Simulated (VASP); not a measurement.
# H4C10N in VASP: notebook

H4C10N is run at these levels: PBE+D3(BJ); tasks: single point.

All numbers are computed with VASP 6.6.1; they aren't measurements. Logs are shortened: lines on timing, memory, paths and dates and some standing lists are left out, and cuts for length are marked.

## Step 1: The cell of the first run

The cell holds a slab with vacuum, 30 atoms: a = 5.049 Å, b = 5.049 Å, c = 16.165 Å, α = 90.00°, β = 90.00°, γ = 90.00°.

## Step 2: Single point, PBE+D3(BJ)

INCAR

```
PREC     = Accurate       # precision mode
ENCUT    = 520            # plane-wave cutoff, eV
EDIFF    = 1E-6           # SCF threshold, eV
ISMEAR   = 0              # smearing method
SIGMA    = 0.02           # smearing width, eV
LREAL    = Auto         
LASPH    = True           # aspherical terms in the spheres
NELM     = 100            # most SCF steps
ALGO     = Normal         # electronic algorithm
ISIF     = 2              # what is computed and relaxed
LWAVE    = False          # write WAVECAR
LCHARG   = False          # write CHGCAR
GGA      = PE             # functional
IVDW     = 12             # dispersion correction
NBANDS   = 70             # bands
```

KPOINTS

```
Automatic mesh
0
Gamma
  2 2 1
```

POSCAR

```
H4C10N
1.0
    5.0487420000      0.0000000000      0.0000000000
    0.0000000000      5.0487420000      0.0000000000
    0.0000000000      0.0000000000     16.1647000000
H C N
8 20 2
Direct
    0.4277868800      0.0000000000      0.0618632000
    0.0722131600      0.0000000000      0.0618632000
    0.9277869200      0.0000000000      0.0618632000
    0.5722132000      0.0000000000      0.0618632000
    0.4277868800      0.5000000400      0.0618632000
    0.0722131600      0.5000000400      0.0618632000
    0.9277869200      0.5000000400      0.0618632000
    0.5722132000      0.5000000400      0.0618632000
    0.2500000200      0.0000000000      0.1011277700
    0.7500000600      0.0000000000      0.1011277700
    0.2500000200      0.5000000400      0.1011277700
    0.7500000600      0.5000000400      0.1011277700
    0.2500000200      0.2500000200      0.1563406700
    0.7500000600      0.2500000200      0.1563406700
    0.2500000200      0.7500000600      0.1563406700
    0.7500000600      0.7500000600      0.1563406700
    0.0051896556      0.2482522710      0.2059884151
    0.5061589834      0.2522324762      0.2117374635
   -0.0063483993      0.7435171318      0.2111212513
    0.4945389247      0.7578562505      0.2191375819
   -0.0275956160     -0.0012494660      0.2565240580
    0.5002908854      0.0251726391      0.2792304100
    0.0028327034      0.4861960825      0.2645870486
    0.4884392328      0.5027595092      0.2690254505
    0.2624530701      0.1531916257      0.3328021846
    0.7712893111      0.0976190755      0.3157215791
    0.2458695038      0.4176702562      0.3139025724
    0.7728027566      0.4117347472      0.3194926361
    0.6458512496      0.5666408284      0.3697600455
    1.0376624524      0.9860691990      0.3442530980
```

Potentials or basis: VASP PAW PBE potentials, release 64 (H, C, N).

Run with:

```bash
$ cat potpaw_PBE.64/H/POTCAR potpaw_PBE.64/C/POTCAR potpaw_PBE.64/N/POTCAR > POTCAR
$ mpirun -np 1 vasp_std > vasp.out
```

OUTCAR:

```text
PREC = Accurate
   ENCUT = 520
   EDIFF = 1E-6
   ISMEAR = 0
   LREAL = Auto
   LASPH = True
   NELM = 100
   ISIF = 2
   GGA = PE
   IVDW = 12
 IVDW          = 12

 ion  position               nearest neighbor table
   1  0.428  0.000  0.062-   4 0.73   9 1.10
   2  0.072  0.000  0.062-   3 0.73   9 1.10
   3  0.928  0.000  0.062-   2 0.73  10 1.10
   4  0.572  0.000  0.062-   1 0.73  10 1.10
   5  0.428  0.500  0.062-   8 0.73  11 1.10
   6  0.072  0.500  0.062-   7 0.73  11 1.10
   7  0.928  0.500  0.062-   6 0.73  12 1.10
   8  0.572  0.500  0.062-   5 0.73  12 1.10
   9  0.250  0.000  0.101-   1 1.10   2 1.10  15 1.55  13 1.55
  10  0.750  0.000  0.101-   4 1.10   3 1.10  16 1.55  14 1.55
  11  0.250  0.500  0.101-   5 1.10   6 1.10  15 1.55  13 1.55
  12  0.750  0.500  0.101-   8 1.10   7 1.10  16 1.55  14 1.55
  13  0.250  0.250  0.156-  17 1.47  11 1.55   9 1.55  18 1.57
  14  0.750  0.250  0.156-  17 1.52  18 1.52  10 1.55  12 1.55
  15  0.250  0.750  0.156-   9 1.55  11 1.55  19 1.57  20 1.60
  16  0.750  0.750  0.156-  19 1.52  10 1.55  12 1.55  20 1.64
  17  0.005  0.248  0.206-  13 1.47  21 1.51  14 1.52  23 1.53
  18  0.506  0.252  0.212-  14 1.52  24 1.57  13 1.57  22 1.58
  19  0.994  0.744  0.211-  21 1.49  16 1.52  23 1.56  15 1.57
  20  0.495  0.758  0.219-  24 1.52  15 1.60  16 1.64  22 1.66
  21  0.972  0.999  0.257-  30 1.46  26 1.48  19 1.49  17 1.51  25 2.07
  22  0.500  0.025  0.279-  26 1.53  18 1.58  25 1.62  20 1.66
  23  0.003  0.486  0.265-  27 1.50  28 1.51  17 1.53  19 1.56
  24  0.488  0.503  0.269-  27 1.49  20 1.52  18 1.57  28 1.71  29 1.84
  25  0.262  0.153  0.333-  27 1.37  30 1.43  22 1.62  21 2.07
  26  0.771  0.098  0.316-  21 1.48  30 1.53  22 1.53  28 1.59
  27  0.246  0.418  0.314-  25 1.37  24 1.49  23 1.50
  28  0.773  0.412  0.319-  29 1.30  23 1.51  26 1.59  24 1.71
  29  0.646  0.567  0.370-  28 1.30  24 1.84
  30  0.038  0.986  0.344-  25 1.43  21 1.46  26 1.53

  LATTYP: Found a simple tetragonal cell.
 ALAT       =     5.0487420000
 C/A-ratio  =     3.2017282721

  Lattice vectors:

 A1 = (   5.0487420000,   0.0000000000,   0.0000000000)
 A2 = (   0.0000000000,   5.0487420000,   0.0000000000)
 A3 = (   0.0000000000,   0.0000000000,  16.1647000000)

Analysis of symmetry for initial positions (statically):
=====================================================================
 Subroutine PRICEL returns:
 Original cell was already a primitive cell.

 Routine SETGRP: Setting up the symmetry group for a
 simple tetragonal supercell.

 Subroutine GETGRP returns: Found  1 space group operations
 (whereof  1 operations were pure point group operations)
 out of a pool of 16 trial point group operations.

The static configuration has the point symmetry C_1 .

Analysis of symmetry for dynamics (positions and initial velocities):
=====================================================================
 Subroutine PRICEL returns:
 Original cell was already a primitive cell.

 Routine SETGRP: Setting up the symmetry group for a
 simple tetragonal supercell.

 Subroutine GETGRP returns: Found  1 space group operations
 (whereof  1 operations were pure point group operations)
 out of a pool of 16 trial point group operations.

The dynamic configuration has the point symmetry C_1 .

 Subroutine INISYM returns: Found  1 space group operations
 (whereof  1 operations are pure point group operations),
 and found     1 'primitive' translations

----------------------------------------------------------------------------------------

                                     Primitive cell

  volume of cell :     412.0349

  direct lattice vectors                    reciprocal lattice vectors
     5.048742000  0.000000000  0.000000000     0.198069143  0.000000000  0.000000000
     0.000000000  5.048742000  0.000000000     0.000000000  0.198069143  0.000000000
     0.000000000  0.000000000 16.164700000     0.000000000  0.000000000  0.061863196

  length of vectors
     5.048742000  5.048742000 16.164700000     0.198069143  0.198069143  0.061863196

  position of ions in fractional coordinates (direct lattice)
     0.427786880  0.000000000  0.061863200
     0.072213160  0.000000000  0.061863200
     0.927786920  0.000000000  0.061863200
     0.572213200  0.000000000  0.061863200
     0.427786880  0.500000040  0.061863200
     0.072213160  0.500000040  0.061863200
[... 22 lines left out ...]
     0.645851250  0.566640828  0.369760046
     0.037662452  0.986069199  0.344253098

  ion indices of the primitive-cell ions
   primitive index   ion index
                 1           1
                 2           2
                 3           3
                 4           4
                 5           5
                 6           6
[... 22 lines left out ...]
                29          29
                30          30

----------------------------------------------------------------------------------------

 KPOINTS: Automatic mesh

Automatic generation of k-mesh.
 Grid dimensions read from file:
 generate k-points for:    2    2    1

 Generating k-lattice:

  Cartesian coordinates                     Fractional coordinates (reciprocal lattice)
     0.099034571  0.000000000  0.000000000     0.500000000  0.000000000  0.000000000
     0.000000000  0.099034571  0.000000000     0.000000000  0.500000000  0.000000000
     0.000000000  0.000000000  0.061863196     0.000000000  0.000000000  1.000000000

  Length of vectors
     0.099034571  0.099034571  0.061863196

  Shift w.r.t. Gamma in fractional coordinates (k-lattice)
     0.000000000  0.000000000  0.000000000

 Subroutine IBZKPT returns following result:
 ===========================================

 Found      4 irreducible k-points:

 Following reciprocal coordinates:
            Coordinates               Weight
  0.000000  0.000000  0.000000      1.000000
  0.500000  0.000000  0.000000      1.000000
  0.000000  0.500000  0.000000      1.000000
  0.500000  0.500000  0.000000      1.000000
   k-points           NKPTS =      4   k-points in BZ     NKDIM =      4   number of bands    NBANDS=     70
   number of dos      NEDOS =    301   number of ions     NIONS =     30
   total plane-waves  NPLWV = 192000
   dimension x,y,z NGX =    40 NGY =   40 NGZ =  120
   dimension x,y,z NGXF=    80 NGYF=   80 NGZF=  240
   ions per type =               8  20   2
   NGX,Y,Z   is equivalent  to a cutoff of  13.17, 13.17, 12.34 a.u.
   NGXF,Y,Z  is equivalent  to a cutoff of  26.34, 26.34, 24.68 a.u.
 SYSTEM =  unknown system
   PREC   = accura    normal or accurate (medium, high low for compatibility)
   ISTART =      0    job   : 0-new  1-cont  2-samecut
   ICHARG =      2    charge: 1-file 2-atom 10-const
   ISPIN  =      1    spin polarized calculation?
   LNONCOLLINEAR =      F non collinear calculations
   LSORBIT =      F    spin-orbit coupling
   LASPH  =      T    aspherical Exc in radial PAW
   ENCUT  =  520.0 eV  38.22 Ry    6.18 a.u.   9.39  9.39 30.06*2*pi/ulx,y,z
   NELM   =    100;   NELMIN=  2; NELMDL= -5     # of ELM steps
   EDIFF  = 0.1E-05   stopping-criterion for ELM
   LREAL  =      T    real-space projection
   EDIFFG = 0.1E-04   stopping-criterion for IOM
   NSW    =      0    number of steps for IOM
[... 5 lines left out ...]
   TEBEG  =    0.0;   TEEND  =   0.0 temperature during run
   PSTRESS=    0.0 pullay stress
   NELECT =      98.0000    total number of electrons
   NUPDOWN=      -1.0000    fix difference up-down
   EMIN   =  10.00;   EMAX   =-10.00  energy-range for DOS
   EFERMI =   0.00;   METHOD = LEGACY
   ISMEAR =     0;   SIGMA  =   0.02  broadening in eV -4-tet -1-fermi 0-gaus
   EFERMI_NEDOS =   21; number of points for ismear=-14 and -15
   IALGO  =     38    algorithm
   IMIX   =      4    mixing-type and parameters
     AMIX     =   0.40;   BMIX     =  1.00
     AMIX_MAG =   1.60;   BMIX_MAG =  1.00
  volume/ion in A,a.u.               =      13.73        92.68
  Fermi-wavevector in a.u.,A,eV,Ry     =   1.014313  1.916775 13.998106  1.028832
  Thomas-Fermi vector in A             =   2.147534
   LORBIT       =      0    0 simple, 1 ext, 2 COOP (PROOUT), +10 PAW based schemes
   GGA     = PE    functional components
   LHFCALC =     F    Hartree Fock is set to
   AEXX    =    0.0000 exact exchange contribution
   IVDW    =    12    specifies the selected vdW correction
   LEPSILON=     F    determine dielectric tensor
   LRPA    =     F    only Hartree local field effects (RPA)
 non-spin polarized calculation
 Gauss-broadening in eV      SIGMA  =   0.02
  energy-cutoff  :      520.00
  volume of cell :      412.03
 maximum number of plane-waves:     11113
 NGX is ok and might be reduce to    40

 number of electron      98.0000002 magnetization

 Free energy of the ion-electron system (eV)
  ---------------------------------------------------
  ext. energy  EPLUGINS =         0.00000000
  ---------------------------------------------------
  free energy    TOTEN  =      -201.08955460 eV

  energy without entropy =     -201.08955460  energy(sigma->0) =     -201.08955460

 E-fermi :   1.2122     XC(G=0):  -5.4916

 val. band max:        1.0500152219   @ k =   0.0000   0.0000   0.0000
 cond. band min:       2.2090126159   @ k =   0.5000   0.0000   0.0000
 fundamental gap:      1.1589973940
 Fermi energy:         1.2122162461

 k-point     1 :       0.0000    0.0000    0.0000
  band No.  band energies     occupation
      1     -21.8132      2.00000
      2     -19.9702      2.00000
      3     -18.9109      2.00000
      4     -16.9804      2.00000
      5     -16.5826      2.00000
      6     -16.5138      2.00000
[... 53 lines left out ...]
     60       5.3318      0.00000
     61       5.4101      0.00000

 k-point     2 :       0.5000    0.0000    0.0000
  band No.  band energies     occupation
      1     -21.4009      2.00000
      2     -19.9685      2.00000
      3     -19.1198      2.00000
      4     -18.3187      2.00000
      5     -17.1075      2.00000
      6     -16.3117      2.00000
[... 53 lines left out ...]
     60       6.1427      0.00000
     61       6.1761      0.00000

 k-point     3 :       0.0000    0.5000    0.0000
  band No.  band energies     occupation
      1     -21.5084      2.00000
      2     -19.9082      2.00000
      3     -18.9842      2.00000
      4     -18.4305      2.00000
      5     -16.5998      2.00000
      6     -16.3237      2.00000
[... 53 lines left out ...]
     60       6.0975      0.00000
     61       6.1419      0.00000

 k-point     4 :       0.5000    0.5000    0.0000
  band No.  band energies     occupation
      1     -21.2162      2.00000
      2     -19.5782      2.00000
      3     -18.7734      2.00000
      4     -18.2020      2.00000
      5     -17.9703      2.00000
      6     -17.5712      2.00000
[... 53 lines left out ...]
     60       6.5186      0.00000
     61       6.9191      0.00000
 [bands above 61 left out]

------------------------ aborting loop because EDIFF is reached ----------------------------------------

 Edisp (eV)   -3.41793

 E8    (eV) :    -0.9839

  FORCE on cell =-STRESS in cart. coord.  units (eV):
  Direction    XX          YY          ZZ          XY          YZ          ZX
  --------------------------------------------------------------------------------------
  -------------------------------------------------------------------------------------
  Total      79.76768    -2.03279    -4.82563     5.73736     0.14272    -0.01475
  in kB     310.17267    -7.90438   -18.76420    22.30944     0.55494    -0.05734
  external pressure =       94.50 kB  Pullay stress =        0.00 kB

 VOLUME and BASIS-vectors are now :
 -----------------------------------------------------------------------------
  energy-cutoff  :      520.00
  volume of cell :      412.03
      direct lattice vectors                 reciprocal lattice vectors
     5.048742000  0.000000000  0.000000000     0.198069143  0.000000000  0.000000000
     0.000000000  5.048742000  0.000000000     0.000000000  0.198069143  0.000000000
     0.000000000  0.000000000 16.164700000     0.000000000  0.000000000  0.061863196

 POSITION                                       TOTAL-FORCE (eV/Angst)
 -----------------------------------------------------------------------------------
      2.15979      0.00000      1.00000        -8.936220     -0.066509      0.020112
      0.36459      0.00000      1.00000         8.889147      0.022032      0.118061
      4.68416      0.00000      1.00000        -8.931977     -0.011441      0.071758
      2.88896      0.00000      1.00000         8.930507     -0.066004      0.054895
      2.15979      2.52437      1.00000        -8.900169      0.015561      0.023264
      0.36459      2.52437      1.00000         8.911463      0.059305      0.112372
[... 22 lines left out ...]
      3.26074      2.86082      5.97706        -0.060563      0.063682      0.095691
      0.19015      4.97841      5.56475        -0.017776     -0.047666      0.093524
 -----------------------------------------------------------------------------------
    total drift:                                0.005819     -0.003970      0.013331

  FREE ENERGIE OF THE ION-ELECTRON SYSTEM (eV)
  ---------------------------------------------------
  free  energy   TOTEN  =      -204.5074803094 eV

  energy  without entropy=     -204.5074803094  energy(sigma->0) =     -204.50748031
```

It took 4.4 min on 1 thread of Intel Xeon Platinum 8488C (Sapphire Rapids), shared host; peak memory 0.43 GiB.

Results:

```
Free energy                : -204.5075 eV
Largest force              : 8.946 eV/Å
Band gap on the k mesh     : 1.16 eV (least direct gap 1.26 eV)
Dispersion energy per atom : -0.114 eV
```

Forces on the atoms (eV/Å):
```
H   -8.936 -0.067  0.020
H    8.889  0.022  0.118
H   -8.932 -0.011  0.072
H    8.931 -0.066  0.055
H   -8.900  0.016  0.023
H    8.911  0.059  0.112
H   -8.918  0.086  0.144
H    8.946 -0.030 -0.024
C    0.477 -0.112  1.167
C   -0.289 -0.113  1.081
C    0.574  0.074  1.164
C   -0.809  0.083  1.059
C    1.128  0.031 -2.278
C    0.162  0.023 -2.515
C   -0.289  0.322  0.125
C   -0.961 -0.327 -0.429
C   -0.004 -0.002 -0.012
C    0.011 -0.007 -0.019
C    0.018 -0.006  0.007
C    0.000  0.025 -0.008
C    0.021 -0.055 -0.106
C   -0.023 -0.016  0.019
C   -0.006  0.020 -0.010
C    0.009  0.013  0.005
C    0.087 -0.016  0.021
C   -0.046  0.032  0.050
C   -0.020  0.042  0.028
C    0.047 -0.037 -0.057
N   -0.061  0.064  0.096
N   -0.018 -0.048  0.094
```

Levels at points of the mesh, in eV from the valence-band top:
| k point | band 45 | band 46 | band 47 | band 48 | band 49 | band 50 | band 51 | band 52 | band 53 | band 54 |
| --- | --- | --- | --- | --- | --- | --- | --- | --- | --- | --- |
| (0.00, 0.00, 0.00) | -2.94 | -1.58 | -1.40 | -1.05 | 0.00 | 1.26 | 1.57 | 1.65 | 2.54 | 3.15 |
| (0.50, 0.00, 0.00) | -3.16 | -3.05 | -2.51 | -1.13 | -0.13 | 1.16 | 1.65 | 2.57 | 2.79 | 3.04 |
| (0.00, 0.50, 0.00) | -2.86 | -1.70 | -1.17 | -0.95 | -0.32 | 1.23 | 1.66 | 2.47 | 2.53 | 2.97 |
| (0.50, 0.50, 0.00) | -3.56 | -3.31 | -2.52 | -1.09 | -0.35 | 1.34 | 1.54 | 2.84 | 3.48 | 3.55 |

Caveat: the k points lie up to 0.62 Å⁻¹ apart; there is no dipole correction, which matters where the two faces differ.

[end of part 1 of 2]
